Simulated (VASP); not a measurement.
Runs of VASP 6.6.1 on InP. The structure is that of space group F-43m (No. 216), or close to it. The cells are those of the table. 

| task | cell | gap on the mesh (eV) | pressure (GPa) |
| --- | --- | --- | --- |
| single point | a = 4.256 Å, angles 60.0°, 2 atoms | 0.28 | (b) |
| single point | a = 4.214 Å, angles 60.0°, 2 atoms | 0.44 | -0.1 |
| single point | a = 4.084 Å, angles 60.0°, 2 atoms | 0.95 | 6.9 |
| single point | a = 4.297 Å, angles 60.0°, 2 atoms | (a) | -3.1 |
| relaxation of cell and atoms | relaxed from a = 4.231 Å, angles 60.0°, 2 atoms | 0.44 | 0.0 |

Alike in all rows: level PBE; potentials or basis VASP PAW PBE potentials, release 64 (In_d, P); no spin polarisation; k mesh 10 × 10 × 10; cutoff (eV) 500; smearing gaussian 0.02 eV.

Task: Fill in the values left out.

Result: (a) 0.12; (b) -1.7.

Caveats: spin-orbit coupling is left out, which moves the levels of the heavy elements; semilocal functionals underestimate gaps, and a narrow one can read as zero (at least some runs); the cell stands under pressure (at least some runs); the cell stands under tension (at least some runs).

A k mesh can miss the band edges, and the runs leave out spin-orbit coupling on In.

Wall-clock times with 2 atoms in the input: PBE single point (4 runs), 12 to 26 s each; PBE cell relaxation, 29 s. They ran on one MPI rank of Intel Xeon 8481C. Launch command: `mpirun -np 1 vasp_std > vasp.out`. Each time covers all that its run computed. The hosts were shared with other jobs.
